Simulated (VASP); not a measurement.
# Al2O3 in VASP: single point with PBE

Aim: the single point of Al2O3 with PBE.

Everything below comes from runs of VASP 6.6.1. Logs are shortened: lines on timing, memory, paths and dates and some standing lists are left out, and cuts for length are marked.

### 1 The cell of the first run

The typed cell holds 10 atoms: a = 5.180 Å, b = 5.180 Å, c = 5.180 Å, α = 55.30°, β = 55.30°, γ = 55.30°.

### 2 Single point, PBE (atoms displaced along several vibrational modes)

File INCAR:

```
ALGO = Normal
EDIFF = 1E-6
ENCUT = 600
GGA = PE
GGA_COMPAT = False
ISIF = 2
ISMEAR = 0
LASPH = True
LCHARG = True
LELF = True
LREAL = False
LVHAR = True
LWAVE = False
NBANDS = 35
NELM = 120
PREC = Accurate
SIGMA = 0.05
```

File KPOINTS:

```
k-points
0
Gamma
  6 6 6
```

File POSCAR:

```
Al2O3
1.0
    2.4040892946      1.3880016014      4.3737619151
   -2.4040892946      1.3880016014      4.3737619151
    0.0000000000     -2.7760032028      4.3737619151
Al O
4 6
Direct
    0.8557615616      0.8564925971      0.8599098041
    0.6434939793      0.6442494594      0.6400925986
    0.1442384384      0.1435074029      0.1400901959
    0.3565060207      0.3557505406      0.3599074014
    0.0540940712      0.4459741336      0.7499749118
    0.7577734833      0.0434933610      0.4353736219
    0.4564725370      0.7422516048      0.0645922754
    0.9459059288      0.5540258664      0.2500250882
    0.2422265167      0.9565066390      0.5646263781
    0.5435274630      0.2577483952      0.9354077246
```

Potentials or basis: VASP PAW PBE potentials, release 64 (Al, O).

Command:

```
$ cat potpaw_PBE.64/Al/POTCAR potpaw_PBE.64/O/POTCAR > POTCAR
$ mpirun -np 1 vasp_std > vasp.out
```

OUTCAR:

```text
EDIFF = 1E-6
   ENCUT = 600
   GGA = PE
   ISIF = 2
   ISMEAR = 0
   LASPH = True
   LREAL = False
   NELM = 120
   PREC = Accurate

 ion  position               nearest neighbor table
   1  0.856  0.856  0.860-   8 1.84   9 1.85  10 1.86   7 1.98   5 2.03   6 2.08   2 2.82   3 2.83
                             3 2.84   3 2.87   2 3.16   2 3.19   2 3.19
   2  0.643  0.644  0.640-   8 1.84  10 1.85   9 1.86   6 1.98   5 2.03   7 2.08   1 2.82   4 2.83
                             4 2.84   4 2.87   1 3.16   1 3.19   1 3.19
   3  0.144  0.144  0.140-   5 1.84   6 1.85   7 1.86  10 1.98   8 2.03   9 2.08   4 2.82   1 2.83
                             1 2.84   1 2.87   4 3.16   4 3.19   4 3.19
   4  0.357  0.356  0.360-   5 1.84   7 1.85   6 1.86   9 1.98   8 2.03  10 2.08   3 2.82   2 2.83
                             2 2.84   2 2.87   3 3.16   3 3.19   3 3.19
   5  0.054  0.446  0.750-   4 1.84   3 1.84   1 2.03   2 2.03
   6  0.758  0.043  0.435-   3 1.85   4 1.86   2 1.98   1 2.08
   7  0.456  0.742  0.065-   4 1.85   3 1.86   1 1.98   2 2.08
   8  0.946  0.554  0.250-   2 1.84   1 1.84   3 2.03   4 2.03
   9  0.242  0.957  0.565-   1 1.85   2 1.86   4 1.98   3 2.08
  10  0.544  0.258  0.935-   2 1.85   1 1.86   3 1.98   4 2.08

  LATTYP: Found a trigonal (rhomboedric) cell.
 ALAT       =     5.1803462309
 COS(alpha) =     0.5692615799

  Lattice vectors:

 A1 = (   2.4040892946,   1.3880016014,   4.3737619151)
 A2 = (  -2.4040892946,   1.3880016014,   4.3737619151)
 A3 = (   0.0000000000,  -2.7760032028,   4.3737619151)

Analysis of symmetry for initial positions (statically):
=====================================================================
 Subroutine PRICEL returns:
 Original cell was already a primitive cell.

 Routine SETGRP: Setting up the symmetry group for a
 trigonal (rhombohedral) supercell.

 Subroutine GETGRP returns: Found  2 space group operations
 (whereof  2 operations were pure point group operations)
 out of a pool of 12 trial point group operations.

The static configuration has the point symmetry S_2 .

Analysis of symmetry for dynamics (positions and initial velocities):
=====================================================================
 Subroutine PRICEL returns:
 Original cell was already a primitive cell.

 Routine SETGRP: Setting up the symmetry group for a
 trigonal (rhombohedral) supercell.

 Subroutine GETGRP returns: Found  2 space group operations
 (whereof  2 operations were pure point group operations)
 out of a pool of 12 trial point group operations.

The dynamic configuration has the point symmetry S_2 .

 Subroutine INISYM returns: Found  2 space group operations
 (whereof  2 operations are pure point group operations),
 and found     1 'primitive' translations

----------------------------------------------------------------------------------------

                                     Primitive cell

  volume of cell :      87.5683

  direct lattice vectors                    reciprocal lattice vectors
     2.404089295  1.388001601  4.373761915     0.207978964  0.120076711  0.076212044
    -2.404089295  1.388001601  4.373761915    -0.207978964  0.120076711  0.076212044
     0.000000000 -2.776003203  4.373761915     0.000000000 -0.240153421  0.076212044

  length of vectors
     5.180346231  5.180346231  5.180346231     0.251956229  0.251956229  0.251956229

  position of ions in fractional coordinates (direct lattice)
     0.855761562  0.856492597  0.859909804
     0.643493979  0.644249459  0.640092599
     0.144238438  0.143507403  0.140090196
     0.356506021  0.355750541  0.359907401
     0.054094071  0.445974134  0.749974912
     0.757773483  0.043493361  0.435373622
     0.456472537  0.742251605  0.064592275
     0.945905929  0.554025866  0.250025088
     0.242226517  0.956506639  0.564626378
     0.543527463  0.257748395  0.935407725

  ion indices of the primitive-cell ions
   primitive index   ion index
                 1           1
                 2           2
                 3           3
                 4           4
                 5           5
                 6           6
                 7           7
                 8           8
                 9           9
                10          10

----------------------------------------------------------------------------------------

 KPOINTS: k-points

Automatic generation of k-mesh.
 Grid dimensions read from file:
 generate k-points for:    6    6    6

 Generating k-lattice:

  Cartesian coordinates                     Fractional coordinates (reciprocal lattice)
     0.034663161  0.020012785  0.012702007     0.166666667 -0.000000000  0.000000000
    -0.034663161  0.020012785  0.012702007    -0.000000000  0.166666667  0.000000000
     0.000000000 -0.040025570  0.012702007     0.000000000  0.000000000  0.166666667

  Length of vectors
     0.041992705  0.041992705  0.041992705

  Shift w.r.t. Gamma in fractional coordinates (k-lattice)
     0.000000000  0.000000000  0.000000000

 Subroutine IBZKPT returns following result:
 ===========================================

 Found    112 irreducible k-points:

 Following reciprocal coordinates:
            Coordinates               Weight
  0.000000  0.000000  0.000000      1.000000
  0.166667 -0.000000  0.000000      2.000000
 -0.000000  0.166667  0.000000      2.000000
  0.000000  0.000000  0.166667      2.000000
  0.333333 -0.000000  0.000000      2.000000
 -0.000000  0.333333  0.000000      2.000000
[... 16 lines left out ...]
 -0.166667  0.500000  0.000000      2.000000
  0.166667  0.000000  0.500000      2.000000
 [... further k-points ...]
   k-points           NKPTS =    112   k-points in BZ     NKDIM =    112   number of bands    NBANDS=     35
   number of dos      NEDOS =    301   number of ions     NIONS =     10
   total plane-waves  NPLWV =  74088
   dimension x,y,z NGX =    42 NGY =   42 NGZ =   42
   dimension x,y,z NGXF=    84 NGYF=   84 NGZF=   84
   ions per type =               4   6
   NGX,Y,Z   is equivalent  to a cutoff of  13.48, 13.48, 13.48 a.u.
   NGXF,Y,Z  is equivalent  to a cutoff of  26.96, 26.96, 26.96 a.u.
 SYSTEM =  unknown system
   PREC   = accura    normal or accurate (medium, high low for compatibility)
   ISTART =      0    job   : 0-new  1-cont  2-samecut
   ICHARG =      2    charge: 1-file 2-atom 10-const
   ISPIN  =      1    spin polarized calculation?
   LNONCOLLINEAR =      F non collinear calculations
   LSORBIT =      F    spin-orbit coupling
   LASPH  =      T    aspherical Exc in radial PAW
   ENCUT  =  600.0 eV  44.10 Ry    6.64 a.u.  10.35 10.35 10.35*2*pi/ulx,y,z
   NELM   =    120;   NELMIN=  2; NELMDL= -5     # of ELM steps
   EDIFF  = 0.1E-05   stopping-criterion for ELM
   LREAL  =      F    real-space projection
   EDIFFG = 0.1E-04   stopping-criterion for IOM
   NSW    =      0    number of steps for IOM
   IBRION =     -1    ionic relax: 0-MD 1-quasi-New 2-CG
   NFREE  =      0    steps in history (QN), initial steepest desc. (CG)
   ISIF   =      2    stress and relaxation
   ISYM   =      2    0-nonsym 1-usesym 2-fastsym
   POTIM  = 0.5000    time-step for ionic-motion
   TEBEG  =    0.0;   TEEND  =   0.0 temperature during run
   PSTRESS=    0.0 pullay stress
   NELECT =      48.0000    total number of electrons
   NUPDOWN=      -1.0000    fix difference up-down
   EMIN   =  10.00;   EMAX   =-10.00  energy-range for DOS
   EFERMI =   0.00;   METHOD = LEGACY
   ISMEAR =     0;   SIGMA  =   0.05  broadening in eV -4-tet -1-fermi 0-gaus
   EFERMI_NEDOS =   21; number of points for ismear=-14 and -15
   IALGO  =     38    algorithm
   IMIX   =      4    mixing-type and parameters
     AMIX     =   0.40;   BMIX     =  1.00
     AMIX_MAG =   1.60;   BMIX_MAG =  1.00
  volume/ion in A,a.u.               =       8.76        59.09
  Fermi-wavevector in a.u.,A,eV,Ry     =   1.339799  2.531853 24.423286  1.795061
  Thomas-Fermi vector in A             =   2.468162
   LORBIT       =      0    0 simple, 1 ext, 2 COOP (PROOUT), +10 PAW based schemes
   GGA     = PE    functional components
   LHFCALC =     F    Hartree Fock is set to
   AEXX    =    0.0000 exact exchange contribution
   IVDW    =     0    specifies the selected vdW correction
   LEPSILON=     F    determine dielectric tensor
   LRPA    =     F    only Hartree local field effects (RPA)
 non-spin polarized calculation
 Gauss-broadening in eV      SIGMA  =   0.05
  energy-cutoff  :      600.00
  volume of cell :       87.57
 maximum number of plane-waves:      2964
 NGX is ok and might be reduce to    42
   NGX = 21   NGY = 21   NGZ = 21

 number of electron      47.9999990 magnetization

 Free energy of the ion-electron system (eV)
  ---------------------------------------------------
  ext. energy  EPLUGINS =         0.00000000
  ---------------------------------------------------
  free energy    TOTEN  =       -74.60695184 eV

  energy without entropy =      -74.60695184  energy(sigma->0) =      -74.60695184

 E-fermi :   6.1847     XC(G=0): -11.5516

 val. band max:        5.9118939526   @ k =   0.0000   0.0000   0.0000
 cond. band min:      11.5584782687   @ k =   0.0000   0.0000   0.0000
 fundamental gap:      5.6465843161
 Fermi energy:         6.1847131976

 k-point     1 :       0.0000    0.0000    0.0000
  band No.  band energies     occupation
      1     -13.1515      2.00000
      2     -10.9273      2.00000
      3     -10.7116      2.00000
      4     -10.6356      2.00000
      5     -10.3837      2.00000
      6     -10.3783      2.00000
[... 27 lines left out ...]
     34      18.9822      0.00000
     35      19.9266      0.00000

 k-point     2 :       0.1667   -0.0000    0.0000
  band No.  band energies     occupation
      1     -13.0132      2.00000
      2     -10.9946      2.00000
      3     -10.7698      2.00000
      4     -10.6875      2.00000
      5     -10.4461      2.00000
      6     -10.3832      2.00000
[... 828 lines left out ...]
 k-point    24 :       0.1667    0.0000    0.5000
  band No.  band energies     occupation
      1     -12.1792      2.00000
      2     -11.7678      2.00000
      3     -10.8665      2.00000
      4     -10.7999      2.00000
      5     -10.6426      2.00000
      6     -10.3993      2.00000
[... 27 lines left out ...]
     34      18.9017      0.00000
     35      19.2535      0.00000

 [... further k-points ...]

------------------------ aborting loop because EDIFF is reached ----------------------------------------

  FORCE on cell =-STRESS in cart. coord.  units (eV):
  Direction    XX          YY          ZZ          XY          YZ          ZX
  --------------------------------------------------------------------------------------
  -------------------------------------------------------------------------------------
  Total        1.7410663      0.5876285     -1.2580526     -0.0023671     -0.4193241      0.0018522
  in kB       31.8550969     10.7514353    -23.0177270     -0.0433091     -7.6720854      0.0338892
  external PRESSURE =       6.5296018 kB  Pullay stress =       0.0000000 kB

 VOLUME and BASIS-vectors are now :
 -----------------------------------------------------------------------------
  energy-cutoff  :      600.00
  volume of cell :       87.57
      direct lattice vectors                 reciprocal lattice vectors
     2.404089295  1.388001601  4.373761915     0.207978964  0.120076711  0.076212044
    -2.404089295  1.388001601  4.373761915    -0.207978964  0.120076711  0.076212044
     0.000000000 -2.776003203  4.373761915     0.000000000 -0.240153421  0.076212044

 POSITION                                       TOTAL-FORCE (eV/Angst)
 -----------------------------------------------------------------------------------
     -0.00176     -0.01050     11.25003         0.003985      0.083395     -0.929448
     -0.00182      0.01049      8.43190         0.004329     -0.083695      0.929456
      0.00176      0.01050      1.87125        -0.003985     -0.083395      0.929448
      0.00182     -0.01049      4.68939        -0.004329      0.083695     -0.929456
     -0.94211     -1.38784      5.46739         0.056523     -0.001277     -0.001055
      1.71719     -0.09644      5.40877        -0.433855     -0.063830      0.366375
     -0.68704      1.48452      5.52545        -0.432473      0.063671     -0.365359
      0.94211      1.38784      7.65389        -0.056523      0.001277      0.001055
     -1.71719      0.09644      7.71251         0.433855      0.063830     -0.366375
      0.68704     -1.48452      7.59584         0.432473     -0.063671      0.365359
 -----------------------------------------------------------------------------------
    total drift:                               -0.000000      0.000000      0.000000

  FREE ENERGIE OF THE ION-ELECTRON SYSTEM (eV)
  ---------------------------------------------------
  free  energy   TOTEN  =       -74.6069518397 eV

  energy  without entropy=      -74.6069518397  energy(sigma->0) =      -74.60695184
```

Run time: 4.7 min. Hardware: 1 thread of Oxide Virtual Turin-like, shared host; peak memory 0.42 GiB.

What came out:

```yaml
Free_energy: -74.6070 eV
Pressure: 0.7 GPa
Largest_force: 0.933 eV/Å
Band_gap_on_the_k_mesh: 5.65 eV
```

Forces on the atoms (eV/Å):
```
Al   0.004  0.083 -0.929
Al   0.004 -0.084  0.929
Al  -0.004 -0.083  0.929
Al  -0.004  0.084 -0.929
O    0.057 -0.001 -0.001
O   -0.434 -0.064  0.366
O   -0.432  0.064 -0.365
O   -0.057  0.001  0.001
O    0.434  0.064 -0.366
O    0.432 -0.064  0.365
```

Levels at points of the mesh, in eV from the valence-band top:
```
           k point  band 21  band 22  band 23  band 24  band 25  band 26  band 27  band 28
(0.00, 0.00, 0.00)    -0.45    -0.20    -0.04     0.00     5.65     8.88    10.05    10.90
(0.50, 0.00, 0.00)    -1.07    -1.02    -0.31    -0.24     8.81     8.88     9.20     9.33
(0.00, 0.50, 0.00)    -1.07    -1.02    -0.31    -0.24     8.81     8.88     9.20     9.33
(0.00, 0.00, 0.50)    -0.85    -0.85    -0.34    -0.34     8.97     8.97     9.07     9.07
(0.50, 0.50, 0.00)    -1.11    -0.95    -0.63    -0.34     9.27     9.30     9.48     9.99
(0.50, 0.00, 0.50)    -1.13    -0.95    -0.69    -0.31     9.22     9.28     9.40     9.91
(0.00, 0.50, 0.50)    -1.13    -0.95    -0.69    -0.31     9.22     9.28     9.40     9.91
(0.50, 0.50, 0.50)    -0.48    -0.48    -0.38    -0.38     8.20     8.20    10.34    10.34
```

Caveat: the cell differs from its parent crystal (atoms displaced along several vibrational modes); the stress differs along the axes, from -2 to 3 GPa.
